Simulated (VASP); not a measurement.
Runs of VASP 6.6.1 on PbSe2. Symmetry: R-3m, No. 166, trigonal system. Conventional cell: a = 4.030 Å, b = 4.030 Å, c = 17.141 Å, α = 90.00°, β = 90.00°, γ = 120.00°. Pb (site symmetry -3m) has 6 Se at 2.86 Å within 3.8 Å. Se (site symmetry 3m) has 3 Pb at 2.86 Å and 3 Se at 3.33 Å within 3.8 Å. 

```csv
level,potentials or basis,spin,k mesh,cutoff (eV),smearing,gap on the mesh (eV),pressure (GPa),largest force (eV/Å)
r2SCAN,"VASP PAW PBE potentials, release 64 (Pb_d, Se)",off,6 × 6 × 6,550,fermi-dirac 0.02 eV,none,(a),-
PBE+D3(BJ),"VASP PAW PBE potentials, release 64 (Pb_d, Se)",off,6 × 6 × 6,500,fermi-dirac 0.02 eV,none,0.3,0.33
PBE,"VASP PAW PBE potentials, release 64 (Pb_d, Se)",off,6 × 6 × 6,500,fermi-dirac 0.5 eV,none,5.2,0.60
PBE,"VASP PAW PBE potentials, release 64 (Pb_d, Se)",off,"6 × 6 × 6, shifted",500,fermi-dirac 0.02 eV,none,2.6,0.28
PBE,"VASP PAW PBE potentials, release 64 (Pb_d, Se)",off,6 × 6 × 6,500,methfessel-paxton 0.2 eV,none,2.6,0.37
PBE,"VASP PAW PBE potentials, release 64 (Pb_d, Se)","collinear, zero start",6 × 6 × 6,500,fermi-dirac 0.02 eV,none,2.6,0.32
PBE,"VASP PAW PBE potentials, release 64 (Pb_d, Se)",off,6 × 6 × 6,500,methfessel-paxton 0.05 eV,none,2.6,0.31
LDA,"VASP PAW LDA potentials, release 64 (Pb_d, Se)",off,6 × 6 × 6,500,fermi-dirac 0.02 eV,none,-2.0,0.20
```

Alike in all rows: task single point; cell as given.

**Question.** Estimate the missing entries.

**Answer.** (a) 1.1.

Caveats: semilocal functionals underestimate gaps, and a narrow one can read as zero; spin-orbit coupling is left out, which moves the levels of the heavy elements; the PAW data sets were made with another functional, which shifts forces and pressure a little (at least some runs); the cell stands under pressure (at least some runs); so wide a smearing shifts energies and pressures (at least some runs).

A k mesh can miss the band edges, and the runs leave out spin-orbit coupling on Pb, Se.

A gap of «none» marks levels without a gap at the run's occupations.

Wall time of the runs with 3 atoms in the input: PBE single point (5 runs), 65 s to 3.6 min each; LDA single point, 90 s; PBE+D3(BJ) single point, 94 s; r2SCAN single point, 5.7 min. They ran on one MPI rank of Intel Xeon (Emerald Rapids) or Intel Xeon 8481C. Launch command: `mpirun -np 1 vasp_std > vasp.out`. This isn't a like-for-like benchmark. The hosts were shared, so the times are rough.
